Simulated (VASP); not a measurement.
**SiTeS: single point with r2SCAN**

System: SiTeS, a slab with vacuum.

```
Si S Te
1.0
     3.53927    0.00000    0.00000
    -1.76963    3.06509    0.00000
     0.00000    0.00000   29.44393
Si S Te
1 1 1
Direct
  0.00000 0.00000 0.31067
  0.33333 0.66667 0.35314
  0.66667 0.33333 0.25319
```

| Quantity | Value |
| --- | --- |
| Program | VASP 6.6.1 |
| Task | single point |
| Functional | r2SCAN |
| Potentials or basis | VASP PAW PBE potentials, release 64 (Si, S, Te) |
| Cutoff | 520 eV |
| k mesh | 12 × 12 × 1 |
| Occupations | fermi-dirac, width 0.02 eV |
| Spin | no spin polarisation |
| Dipole correction | yes |
| Further INCAR settings | ALGO = Normal; EDIFF = 1e-07; NBANDS = 15 |

```
Largest force                   : 0.033 eV/Å
Band gap on the k mesh          : zero (bands 8 and 9 overlap by 0.73 eV)
Work function of the upper face : 5.30 eV
Work function of the lower face : 4.60 eV
```

Forces in eV/Å, atoms in the order of the input:
```
Si   0.000  0.000  0.033
S    0.000  0.000 -0.013
Te   0.000  0.000 -0.020
```

Levels at points of the mesh, in eV from the Fermi level:
```tsv
k point	band 6	band 7	band 8	band 9	band 10	band 11
(0.00, 0.00, 0.00)	-2.52	0.25	0.25	1.24	3.70	3.70
(0.50, 0.00, 0.00)	-3.79	-2.08	-1.02	-0.48	3.24	4.35
```

Wall time 15 min on 1 thread of Intel(R) Xeon(R) Platinum 8375C CPU @ 2.90GHz (Ice Lake) (shared host), peak memory 0.53 GiB.

Caveat: the PAW data sets were made with another functional, which shifts forces and pressure a little; spin-orbit coupling is left out, which moves the levels of the heavy elements.
